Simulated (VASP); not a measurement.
BaGa2Ir2:

```
CELL_PARAMETERS angstrom
0.00000 4.35184 0.00000
4.35184 0.00000 0.00000
2.17592 2.17592 -6.30768
ATOMIC_POSITIONS crystal
Ir 0.75000 0.25000 0.50000
Ir 0.25000 0.75000 0.50000
Ga 0.37500 0.37500 0.25000
Ga 0.62500 0.62500 0.75000
Ba 0.00000 0.00000 0.00000
```

* Program: VASP 6.6.1
* Task: relaxation of cell and atoms
* Functional: PBEsol
* Potentials or basis: VASP PAW PBE potentials, release 64 (Ir, Ga_d, Ba_sv)
* Cutoff: 600 eV
* k mesh: 5 × 5 × 5
* Occupations: fermi-dirac, width 0.0319 eV
* Spin: non-collinear spin, typed start
* Starting moments: [[0.879, -0.475, 0.031], [-0.123, 0.835, 0.536], [0.0, 0.0, 0.0], [0.0, 0.0, 0.0], [0.0, 0.0, 0.0]] μB

At the start: pressure -15.5 GPa; volume 23.89 Å³/atom.

Q: Where does the relaxation end?

A: Over 16 steps the energy falls by 338.4 meV/atom and the volume is 20.03 Å³/atom (-16.2 %); space group I4/mmm (No. 139, to 0.1 Å) before and after; moment 0.00 μB per cell.

Step by step:
| step | energy change (eV) | largest force (eV/Å) | pressure (GPa) | volume (Å³) |
| --- | --- | --- | --- | --- |
| 1 | 0.0000 | 2.2038 | -15.45 | 119.46 |
| 2 | 0.2145 | 2.6144 | 36.56 | 83.85 |
| 3 | -1.3274 | 0.5721 | -0.13 | 99.73 |
| 4 | -1.3296 | 0.4981 | 0.66 | 99.19 |
| 5 | -1.3295 | 0.4450 | 1.28 | 98.81 |
| 6 | -1.4718 | 0.4362 | 1.08 | 99.08 |
| 7 | -1.6880 | 0.1088 | 1.15 | 99.22 |
| 8 | -1.6890 | 0.0610 | 1.09 | 99.24 |
| 9 | -1.6889 | 0.0785 | 1.08 | 99.23 |
| 10 | -1.6747 | 0.2539 | -2.51 | 102.03 |
| 11 | -1.6917 | 0.0214 | 0.01 | 100.03 |
| 12 | -1.6919 | 0.0184 | -0.03 | 100.10 |
| 13 | -1.6919 | 0.0156 | -0.02 | 100.16 |
| 14 | -1.6920 | 0.0150 | -0.03 | 100.18 |
| 15 | -1.6919 | 0.0048 | 0.17 | 100.11 |
| 16 | -1.6920 | 0.0064 | 0.02 | 100.15 |

Final structure:
```
CELL_PARAMETERS angstrom
0.00002 4.34771 0.00002
4.34771 0.00002 0.00003
2.17383 2.17384 -5.29813
ATOMIC_POSITIONS crystal
Ir 0.75000 0.25000 0.50000
Ir 0.25000 0.75000 0.50000
Ga 0.36228 0.36228 0.27543
Ga 0.63772 0.63772 0.72457
Ba 0.00000 0.00000 0.00000
```

Caveat: the volume moved by over 15 % at a fixed basis, so the end points are rough; the PAW data sets were made with another functional, which shifts forces and pressure a little.

The PBEsol cell relaxation behind this (5 atoms in its input) needed 2.4 h (wall time) on 4 MPI ranks of Intel Xeon Platinum 8259CL (Skylake/Cascade Lake). Launch command: `mpirun -np 4 vasp_ncl > vasp.out`. The host was shared with other jobs, which can slow a run.
